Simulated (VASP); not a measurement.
A run of VASP 6.6.1 is set up as follows.

The input INCAR:

```
PREC = Accurate
ENCUT = 510
EDIFF = 1E-6
ISMEAR = -1
SIGMA = 0.05
LREAL = False
LASPH = True
NELM = 120
ALGO = Normal
ISIF = 2
LWAVE = False
LCHARG = False
GGA = RP
IVDW = 12
NBANDS = 36
GGA_COMPAT = False
```

Contents of KPOINTS:

```
regular mesh
0
Gamma
  11 11 11
```

POSCAR

```
TaAs
1.0
   -1.6607237542      1.6607237542      5.3284471228
    1.6607237542     -1.6607237542      5.3284471228
    1.6607237542      1.6607237542     -5.3284471228
Ta As
2 2
Direct
    0.5028032428      0.5028032428      0.0000000000
    0.2528032428      0.7528032428      0.5000000000
    0.0797961772      0.0797961772      0.0000000000
    0.8297961772      0.3297961772      0.5000000000
```

Potentials or basis: VASP PAW PBE potentials, release 64 (Ta_sv_GW, As_d).

The run is started by

```bash
$ cat potpaw_PBE.64/Ta_sv_GW/POTCAR potpaw_PBE.64/As_d/POTCAR > POTCAR
$ mpirun -np 1 vasp_std > vasp.out
```

Predict the pressure.

0.1 GPa.

What does it give for the largest force?

0.004 eV/Å.

Estimate the band gap on the k mesh.

zero (bands 28 and 29 overlap by 0.02 eV).

What does it give for the dispersion energy per atom?

-4.225 eV.

Stress tensor (GPa, compression positive):
```
 0.12  0.00  0.00
 0.00  0.12  0.00
 0.00  0.00 -0.01
```

Caveat: the dispersion term is far too large for a dense solid, which distorts pressure and volume; the PAW data sets were made with another functional, which shifts forces and pressure a little; spin-orbit coupling is left out, which moves the levels of the heavy elements.

Run time: the RPBE+D3(BJ) single point behind this (4 atoms in its input) took 6.2 min on one MPI rank of Intel Xeon 6975P-C (Granite Rapids). The host was shared with other jobs, which can slow a run.
